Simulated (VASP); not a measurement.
# ZnS (F-43m) in VASP: single point with PBE

Aim: the single point of ZnS with PBE.

Program: VASP 6.6.1. These are calculated values, not measurements. Logs are shortened: lines on timing, memory, paths and dates and some standing lists are left out, and cuts for length are marked.

## Step 1: The cell of the first run

The structure is cubic, space group F-43m (No. 216). Conventional cell: a = 5.601 Å, b = 5.601 Å, c = 5.601 Å, α = 90.00°, β = 90.00°, γ = 90.00°. Zn (site symmetry -43m) has 4 S at 2.43 Å within 3.2 Å. Within 3.2 Å of S (site symmetry -43m) lie 4 Zn at 2.43 Å.

## Step 2: Single point, PBE

INCAR reads:

```
PREC = Accurate ; ENCUT = 500
EDIFF = 1E-6 ; ISMEAR = -1
SIGMA = 0.0239 ; LREAL = F
LASPH = T ; NELM = 120
ALGO = Normal ; ISIF = 2
LWAVE = F ; LCHARG = F
GGA = PE ; NBANDS = 16
GGA_COMPAT = F
```

KPOINTS reads:

```
Automatic mesh
0
Gamma
  8 8 8
```

POSCAR reads:

```
ZnS
1.0
    0.0000000000      2.8003250000      2.8003250000
    2.8003250000      0.0000000000      2.8003250000
    2.8003250000      2.8003250000      0.0000000000
Zn S
1 1
Direct
    0.2500000000      0.2500000000      0.2500000000
    0.0000000000      0.0000000000      0.0000000000
```

Potentials or basis: VASP PAW PBE potentials, release 64 (Zn, S).

The run is started by

```console
cat potpaw_PBE.64/Zn/POTCAR potpaw_PBE.64/S/POTCAR > POTCAR
mpirun -np 1 vasp_std > vasp.out
```

OUTCAR:

```text
PREC = Accurate
   ENCUT = 500
   EDIFF = 1E-6
   ISMEAR = -1
   LREAL = F
   LASPH = T
   NELM = 120
   ISIF = 2
   GGA = PE

 ion  position               nearest neighbor table
   1  0.250  0.250  0.250-   2 2.43   2 2.43   2 2.43   2 2.43
   2  0.000  0.000  0.000-   1 2.43   1 2.43   1 2.43   1 2.43

  LATTYP: Found a face centered cubic cell.
 ALAT       =     5.6006500000

  Lattice vectors:

 A1 = (   0.0000000000,   2.8003250000,   2.8003250000)
 A2 = (   2.8003250000,   0.0000000000,   2.8003250000)
 A3 = (   2.8003250000,   2.8003250000,   0.0000000000)

Analysis of symmetry for initial positions (statically):
=====================================================================
 Subroutine PRICEL returns:
 Original cell was already a primitive cell.

 Routine SETGRP: Setting up the symmetry group for a
 face centered cubic supercell.

 Subroutine GETGRP returns: Found 24 space group operations
 (whereof 24 operations were pure point group operations)
 out of a pool of 48 trial point group operations.

The static configuration has the point symmetry T_d .

Analysis of symmetry for dynamics (positions and initial velocities):
=====================================================================
 Subroutine PRICEL returns:
 Original cell was already a primitive cell.

 Routine SETGRP: Setting up the symmetry group for a
 face centered cubic supercell.

 Subroutine GETGRP returns: Found 24 space group operations
 (whereof 24 operations were pure point group operations)
 out of a pool of 48 trial point group operations.

The dynamic configuration has the point symmetry T_d .

 Subroutine INISYM returns: Found 24 space group operations
 (whereof 24 operations are pure point group operations),
 and found     1 'primitive' translations

----------------------------------------------------------------------------------------

                                     Primitive cell

  volume of cell :      43.9193

  direct lattice vectors                    reciprocal lattice vectors
     0.000000000  2.800325000  2.800325000    -0.178550704  0.178550704  0.178550704
     2.800325000  0.000000000  2.800325000     0.178550704 -0.178550704  0.178550704
     2.800325000  2.800325000  0.000000000     0.178550704  0.178550704 -0.178550704

  length of vectors
     3.960257594  3.960257594  3.960257594     0.309258891  0.309258891  0.309258891

  position of ions in fractional coordinates (direct lattice)
     0.250000000  0.250000000  0.250000000
     0.000000000  0.000000000  0.000000000

  ion indices of the primitive-cell ions
   primitive index   ion index
                 1           1
                 2           2

----------------------------------------------------------------------------------------

 KPOINTS: Automatic mesh

Automatic generation of k-mesh.
 Grid dimensions read from file:
 generate k-points for:    8    8    8

 Generating k-lattice:

  Cartesian coordinates                     Fractional coordinates (reciprocal lattice)
    -0.022318838  0.022318838  0.022318838     0.125000000  0.000000000  0.000000000
     0.022318838 -0.022318838  0.022318838     0.000000000  0.125000000  0.000000000
     0.022318838  0.022318838 -0.022318838     0.000000000  0.000000000  0.125000000

  Length of vectors
     0.038657361  0.038657361  0.038657361

  Shift w.r.t. Gamma in fractional coordinates (k-lattice)
     0.000000000  0.000000000  0.000000000

 Subroutine IBZKPT returns following result:
 ===========================================

 Found     29 irreducible k-points:

 Following reciprocal coordinates:
            Coordinates               Weight
  0.000000  0.000000  0.000000      1.000000
  0.125000  0.000000  0.000000      8.000000
  0.250000  0.000000  0.000000      8.000000
  0.375000  0.000000  0.000000      8.000000
  0.500000  0.000000  0.000000      4.000000
  0.125000  0.125000  0.000000      6.000000
[... 16 lines left out ...]
  0.500000  0.250000  0.125000     48.000000
 -0.375000  0.250000  0.125000     24.000000
 [... further k-points ...]
   k-points           NKPTS =     29   k-points in BZ     NKDIM =     29   number of bands    NBANDS=     16
   number of dos      NEDOS =    301   number of ions     NIONS =      2
   total plane-waves  NPLWV =  27000
   dimension x,y,z NGX =    30 NGY =   30 NGZ =   30
   dimension x,y,z NGXF=    60 NGYF=   60 NGZF=   60
   ions per type =               1   1
   NGX,Y,Z   is equivalent  to a cutoff of  12.59, 12.59, 12.59 a.u.
   NGXF,Y,Z  is equivalent  to a cutoff of  25.19, 25.19, 25.19 a.u.
 SYSTEM =  unknown system
   PREC   = accura    normal or accurate (medium, high low for compatibility)
   ISTART =      0    job   : 0-new  1-cont  2-samecut
   ICHARG =      2    charge: 1-file 2-atom 10-const
   ISPIN  =      1    spin polarized calculation?
   LNONCOLLINEAR =      F non collinear calculations
   LSORBIT =      F    spin-orbit coupling
   LASPH  =      T    aspherical Exc in radial PAW
   ENCUT  =  500.0 eV  36.75 Ry    6.06 a.u.   7.22  7.22  7.22*2*pi/ulx,y,z
   NELM   =    120;   NELMIN=  2; NELMDL= -5     # of ELM steps
   EDIFF  = 0.1E-05   stopping-criterion for ELM
   LREAL  =      F    real-space projection
   EDIFFG = 0.1E-04   stopping-criterion for IOM
   NSW    =      0    number of steps for IOM
   IBRION =     -1    ionic relax: 0-MD 1-quasi-New 2-CG
   NFREE  =      0    steps in history (QN), initial steepest desc. (CG)
   ISIF   =      2    stress and relaxation
   ISYM   =      2    0-nonsym 1-usesym 2-fastsym
   POTIM  = 0.5000    time-step for ionic-motion
   TEBEG  =    0.0;   TEEND  =   0.0 temperature during run
   PSTRESS=    0.0 pullay stress
   NELECT =      18.0000    total number of electrons
   NUPDOWN=      -1.0000    fix difference up-down
   EMIN   =  10.00;   EMAX   =-10.00  energy-range for DOS
   EFERMI =   0.00;   METHOD = LEGACY
   ISMEAR =    -1;   SIGMA  =   0.02  broadening in eV -4-tet -1-fermi 0-gaus
   EFERMI_NEDOS =   21; number of points for ismear=-14 and -15
   IALGO  =     38    algorithm
   IMIX   =      4    mixing-type and parameters
     AMIX     =   0.40;   BMIX     =  1.00
     AMIX_MAG =   1.60;   BMIX_MAG =  1.00
  volume/ion in A,a.u.               =      21.96       148.19
  Fermi-wavevector in a.u.,A,eV,Ry     =   1.216038  2.297979 20.119601  1.478749
  Thomas-Fermi vector in A             =   2.351405
   LORBIT       =      0    0 simple, 1 ext, 2 COOP (PROOUT), +10 PAW based schemes
   GGA     = PE    functional components
   LHFCALC =     F    Hartree Fock is set to
   AEXX    =    0.0000 exact exchange contribution
   IVDW    =     0    specifies the selected vdW correction
   LEPSILON=     F    determine dielectric tensor
   LRPA    =     F    only Hartree local field effects (RPA)
 non-spin polarized calculation
  energy-cutoff  :      500.00
  volume of cell :       43.92
 maximum number of plane-waves:      1139
 NGX is ok and might be reduce to    30

 number of electron      17.9999988 magnetization

 Free energy of the ion-electron system (eV)
  ---------------------------------------------------
  ext. energy  EPLUGINS =         0.00000000
  ---------------------------------------------------
  free energy    TOTEN  =        -6.79612151 eV

  energy without entropy =       -6.79612151  energy(sigma->0) =       -6.79612151

 E-fermi :   1.6621     XC(G=0):  -9.1347

 val. band max:        1.1702292406   @ k =   0.0000   0.0000   0.0000
 cond. band min:       2.8283252535   @ k =   0.0000   0.0000   0.0000
 fundamental gap:      1.6580960130
 Fermi energy:         1.6620635033

 k-point     1 :       0.0000    0.0000    0.0000
  band No.  band energies     occupation
      1     -11.2822      2.00000
      2      -4.8066      2.00000
      3      -4.8066      2.00000
      4      -4.8066      2.00000
      5      -4.4266      2.00000
      6      -4.4266      2.00000
[... 8 lines left out ...]
     15      12.7949      0.00000
     16      12.7949      0.00000

 k-point     2 :       0.1250    0.0000    0.0000
  band No.  band energies     occupation
      1     -11.1863      2.00000
      2      -4.7976      2.00000
      3      -4.7901      2.00000
      4      -4.7901      2.00000
      5      -4.4277      2.00000
      6      -4.4277      2.00000
[... 8 lines left out ...]
     15      12.2460      0.00000
     16      13.2448      0.00000

 k-point     3 :       0.2500    0.0000    0.0000
  band No.  band energies     occupation
      1     -10.9387      2.00000
      2      -4.7539      2.00000
      3      -4.7539      2.00000
      4      -4.7353      2.00000
      5      -4.4251      2.00000
      6      -4.4251      2.00000
[... 8 lines left out ...]
     15      12.0449      0.00000
     16      13.0590      0.00000

 k-point     4 :       0.3750    0.0000    0.0000
  band No.  band energies     occupation
      1     -10.6632      2.00000
      2      -4.7250      2.00000
      3      -4.7250      2.00000
      4      -4.5313      2.00000
      5      -4.4126      2.00000
      6      -4.4126      2.00000
[... 8 lines left out ...]
     15      13.0318      0.00000
     16      13.0318      0.00000
[... 324 lines left out ...]
 k-point    22 :       0.3750    0.2500    0.1250
  band No.  band energies     occupation
      1     -10.7464      2.00000
      2      -4.7559      2.00000
      3      -4.6998      2.00000
      4      -4.6689      2.00000
      5      -4.4404      2.00000
      6      -4.3979      2.00000
[... 8 lines left out ...]
     15      13.6630      0.00000
     16      15.5478      0.00000

 k-point    23 :       0.5000    0.2500    0.1250
  band No.  band energies     occupation
      1     -10.5178      2.00000
      2      -4.7046      2.00000
      3      -4.6743      2.00000
      4      -4.5347      2.00000
      5      -4.4104      2.00000
      6      -4.3557      2.00000
[... 8 lines left out ...]
     15      14.3728      0.00000
     16      15.0683      0.00000

 k-point    24 :      -0.3750    0.2500    0.1250
  band No.  band energies     occupation
      1     -10.4170      2.00000
      2      -4.6967      2.00000
      3      -4.6597      2.00000
      4      -4.4562      2.00000
      5      -4.4152      2.00000
      6      -4.2099      2.00000
[... 8 lines left out ...]
     15      14.2138      0.00000
     16      14.9467      0.00000

 [... further k-points ...]

------------------------ aborting loop because EDIFF is reached ----------------------------------------

  FORCE on cell =-STRESS in cart. coord.  units (eV):
  Direction    XX          YY          ZZ          XY          YZ          ZX
  --------------------------------------------------------------------------------------
  -------------------------------------------------------------------------------------
  Total       -1.3188377     -1.3188377     -1.3188377      0.0000000     -0.0000000      0.0000000
  in kB      -48.1112501    -48.1112501    -48.1112501      0.0000000     -0.0000000      0.0000000
  external PRESSURE =     -48.1112501 kB  Pullay stress =       0.0000000 kB

 VOLUME and BASIS-vectors are now :
 -----------------------------------------------------------------------------
  energy-cutoff  :      500.00
  volume of cell :       43.92
      direct lattice vectors                 reciprocal lattice vectors
     0.000000000  2.800325000  2.800325000    -0.178550704  0.178550704  0.178550704
     2.800325000  0.000000000  2.800325000     0.178550704 -0.178550704  0.178550704
     2.800325000  2.800325000  0.000000000     0.178550704  0.178550704 -0.178550704

 POSITION                                       TOTAL-FORCE (eV/Angst)
 -----------------------------------------------------------------------------------
      1.40016      1.40016      1.40016        -0.000000     -0.000000     -0.000000
      0.00000      0.00000      0.00000         0.000000      0.000000      0.000000
 -----------------------------------------------------------------------------------
    total drift:                                0.000000      0.000000     -0.000000

  FREE ENERGIE OF THE ION-ELECTRON SYSTEM (eV)
  ---------------------------------------------------
  free  energy   TOTEN  =        -6.7961215133 eV

  energy  without entropy=       -6.7961215133  energy(sigma->0) =       -6.79612151
```

Wall time 27 s (1 thread of Intel Xeon 8481C, shared host); peak memory 0.17 GiB.

Results:

```
Free energy            : -6.7961 eV
Pressure               : -4.8 GPa
Band gap on the k mesh : 1.66 eV
```

Levels at points of the mesh, in eV from the valence-band top:
```
           k point  band 7  band 8  band 9  band 10  band 11  band 12
(0.00, 0.00, 0.00)    0.00    0.00    0.00     1.66     6.44     6.44
(0.50, 0.00, 0.00)   -4.62   -0.72   -0.72     3.09     6.96     6.96
(0.50, 0.50, 0.00)   -4.15   -1.86   -1.86     3.63     4.03    10.27
```

Caveat: the cell stands under tension.
